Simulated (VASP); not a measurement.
Here is a VASP 6.6.1 calculation.

The input POSCAR:

```
GaSb
1.0
   -0.0305900000      3.0437050000      3.0437050000
    3.0437050000     -0.0305900000      3.0437050000
    3.0437050000      3.0437050000     -0.0305900000
Ga Sb
1 1
Direct
    0.0000000000      0.0000000000      0.0000000000
    0.2500000000      0.2500000000      0.2500000000
```

The input INCAR.step1:

```
ALGO = Normal ; EDIFF = 1E-4
ENCUT = 520 ; GGA = PE
ISMEAR = 0 ; LASPH = T
LCHARG = F ; LREAL = F
LWAVE = T ; NBANDS = 16
NELM = 80 ; PREC = Accurate
SIGMA = 0.02
```

Contents of INCAR.step2:

```
ALGO = Normal ; EDIFF = 1E-6
ENCUT = 520 ; ISIF = 2
ISMEAR = 0 ; ISTART = 1
LASPH = T ; LCHARG = F
LMIXTAU = T ; LREAL = F
LWAVE = F ; METAGGA = R2SCAN
NBANDS = 16 ; NELM = 80
PREC = Accurate ; SIGMA = 0.02
```

File KPOINTS:

```
k-points
0
Gamma
  6 6 6
```

Potentials or basis: VASP PAW PBE potentials, release 64 (Ga_d, Sb).

Command:

```console
$ cat potpaw_PBE.64/Ga_d/POTCAR potpaw_PBE.64/Sb/POTCAR > POTCAR
$ cp INCAR.step1 INCAR
$ mpirun -np 1 vasp_std > vasp.out
$ cp INCAR.step2 INCAR
$ mpirun -np 1 vasp_std > vasp.out
```

Q: Predict the largest force.

A: 0.127 eV/Å.

Q: Predict the pressure.

A: 0.5 GPa.

Stress tensor (GPa, compression positive):
```
0.48 0.61 0.61
0.61 0.48 0.61
0.61 0.61 0.48
```

Caveat: the PAW data sets were made with another functional, which shifts forces and pressure a little.

Cost: the r2SCAN single point behind this (2 atoms in its input) took 1.8 min of wall time on one MPI rank of AMD EPYC 7R43 (Zen 3). The host was shared with other jobs.
